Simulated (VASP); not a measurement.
Input of a VASP 6.6.1 run:

INCAR

```
PREC = Accurate ; ENCUT = 520
EDIFF = 1E-6 ; ISMEAR = 0
SIGMA = 0.01 ; LREAL = False
LASPH = True ; NELM = 120
ALGO = Normal ; ISIF = 2
LWAVE = False ; LCHARG = False
GGA = PE ; NELECT = 180.0
NBANDS = 108 ; GGA_COMPAT = False
```

The input KPOINTS:

```
Automatic mesh
0
Gamma
  1 1 1
  0.25 0.25 0.25
```

The input POSCAR:

```
Hf7ZnHO16
1.0
   -0.8929106200      5.2124939800      5.2775973300
    4.2687115500      0.0000000000      5.2725637200
    5.1616221700      5.2124939800     -0.0050336100
Hf Zn O H
7 1 16 1
Direct
    0.4508700772      0.2666787437      0.0037938240
    0.9486270834      0.7778545852      0.5031758768
    0.0219514715      0.7781602595      0.9366938196
    0.5169948460      0.2835186148      0.4397091025
    0.0828945811      0.2201303044      0.4734062536
    0.5587066236      0.7413789978      0.9721526132
    0.9930860129      0.2256100644      0.0472085031
    0.4748404123      0.7197916383      0.5243370949
    0.1321045125      0.8495198249      0.5998350571
    0.6509794707      0.3378797871      0.0859905630
    0.1104753161      0.4185771186      0.1306828654
    0.6310960226      0.9311180459      0.6325412624
    0.3631614385      0.6612625632      0.8963368550
    0.8814434783      0.1616009296      0.3772278697
    0.4049331026      0.0882979781      0.3580615912
    0.9052423245      0.5806032129      0.8539708438
    0.3056795800      0.0311017481      0.0414969546
    0.8046977833      0.5255204926      0.5481468321
    0.0459812750      0.1303916484      0.7920470260
    0.5634724408      0.6089167799      0.2799219663
    0.2020294323      0.4700066905      0.4532871310
    0.7070373129      0.9707920288      0.9523526718
    0.4603103804      0.3709828225      0.6956908160
    0.9619390586      0.8761591538      0.1916290892
    0.7751735140      0.4488046161      0.6998080078
```

Potentials or basis: VASP PAW PBE potentials, release 64 (Hf_pv, Zn, O, H).

The run is started by

```console
$ cat potpaw_PBE.64/Hf_pv/POTCAR potpaw_PBE.64/Zn/POTCAR potpaw_PBE.64/O/POTCAR potpaw_PBE.64/H/POTCAR > POTCAR
$ mpirun -np 1 vasp_std > vasp.out
```

Question: Estimate the largest force.

Answer: 0.252 eV/Å.

Forces on the atoms (eV/Å):
```
Hf  -0.074 -0.050  0.104
Hf  -0.073 -0.005  0.037
Hf   0.048  0.020  0.109
Hf  -0.013  0.066  0.144
Hf   0.075  0.088  0.049
Hf   0.013  0.157  0.042
Hf  -0.019 -0.029 -0.085
Zn   0.034  0.056  0.053
O    0.163 -0.133 -0.060
O   -0.058 -0.031 -0.032
O   -0.088  0.008  0.032
O   -0.037 -0.003 -0.017
O    0.105  0.092 -0.032
O   -0.050  0.024  0.040
O    0.130 -0.158  0.015
O    0.087 -0.020  0.018
O    0.024  0.038  0.052
O   -0.126  0.041  0.119
O   -0.026 -0.046 -0.032
O   -0.069 -0.212 -0.117
O   -0.019 -0.053 -0.107
O   -0.019 -0.086 -0.073
O   -0.044  0.075 -0.195
O   -0.014  0.086 -0.013
H    0.049  0.075 -0.052
```

Caveat: the k points lie up to 0.55 Å⁻¹ apart; the cell carries a net charge on a neutralising background, which shifts energy and pressure.

The PBE single point behind this (25 atoms in its input) needed 2.2 min of wall time on one MPI rank of Intel Xeon (Emerald Rapids). The host was shared, so the time is rough.
